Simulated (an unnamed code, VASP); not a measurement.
B16CN16O: VASP beside the unnamed code

```
CELL_PARAMETERS angstrom
10.04000 0.00000 0.00000
-5.02000 8.69490 0.00000
0.00000 0.00000 11.00000
ATOMIC_POSITIONS crystal
B 0.00002 0.00034 0.08052
B 0.00001 0.25039 0.08079
B 0.99999 0.50038 0.08074
B 0.00000 0.75035 0.08054
B 0.25001 0.00035 0.08068
B 0.25001 0.25036 0.08069
B 0.24998 0.50037 0.08079
B 0.24998 0.75036 0.08079
B 0.50000 0.00037 0.08083
B 0.50002 0.25037 0.08070
B 0.50003 0.50036 0.08055
B 0.49998 0.75036 0.08081
B 0.75002 0.00040 0.08081
B 0.75001 0.25039 0.08080
B 0.75003 0.50038 0.08057
B 0.75006 0.75032 0.08049
N 0.16668 0.08370 0.08062
N 0.16667 0.33370 0.08077
N 0.16667 0.58370 0.08079
N 0.16667 0.83370 0.08067
N 0.41668 0.08370 0.08075
N 0.41667 0.33369 0.08064
N 0.41668 0.58370 0.08080
N 0.41668 0.83370 0.08086
N 0.66667 0.08370 0.08086
N 0.66667 0.33370 0.08070
N 0.66666 0.58369 0.08027
N 0.66668 0.83369 0.08093
N 0.91667 0.08370 0.08079
N 0.91667 0.33370 0.08080
N 0.91667 0.58370 0.08053
N 0.91669 0.83371 0.08019
C 0.74126 0.76063 0.41540
O 0.68132 0.81151 0.46981
```

Alike in both runs: functional PBE; k mesh 1 × 1 × 1; occupations gaussian, width 0.05 eV; no spin polarisation.

The unnamed code relaxed the structure, and its values are those at the end. VASP's run is a single point on that final structure, the one shown.

```csv
,VASP,unnamed code
version,VASP 6.6.1,unnamed code
potentials or method,"VASP PAW PBE potentials, release 64 (B, N, C, O)","scalar-relativistic, plane waves, PAW"
plane-wave cutoff (eV),520,420
valence electrons in the cell,138,138
```

The unnamed code gave:

```
gap on the k mesh at the Fermi level (eV) : 4.61
rms of the force components (eV/Å)        : 0.003
```

**Question.** What did VASP give for the same quantities?

**Answer.** gap on the k mesh at the Fermi level (eV): 4.60; rms of the force components (eV/Å): 0.132.

One of these differences is far larger than is usual between the two programs; its cause wasn't traced. The functional is the same, so the differences come from potentials, cutoffs and numerics. The unnamed code's warnings: xc potential rough in thin density.

The k mesh is coarse, so the values compare programs but aren't converged.

Cost of the runs:

|  | VASP | unnamed code |
| --- | --- | --- |
| wall time | not given | 77 s |
| run on | 1 core | 2 threads |
| processor | Intel Xeon (Emerald Rapids) | Arm Neoverse V2 |
| launch command | `mpirun -np 1 vasp_gam > vasp.out` | `dft run input.yaml --threads 2 --pin off --max-ram 5120MiB --backend cpu --events-out ev --progress --plain --runs-dir out` |

Each run was timed once on a shared host, so it is rough. The unnamed code's time covers its whole relaxation, of 20 steps. The unnamed code was a development build. These times show the scale of the cost.
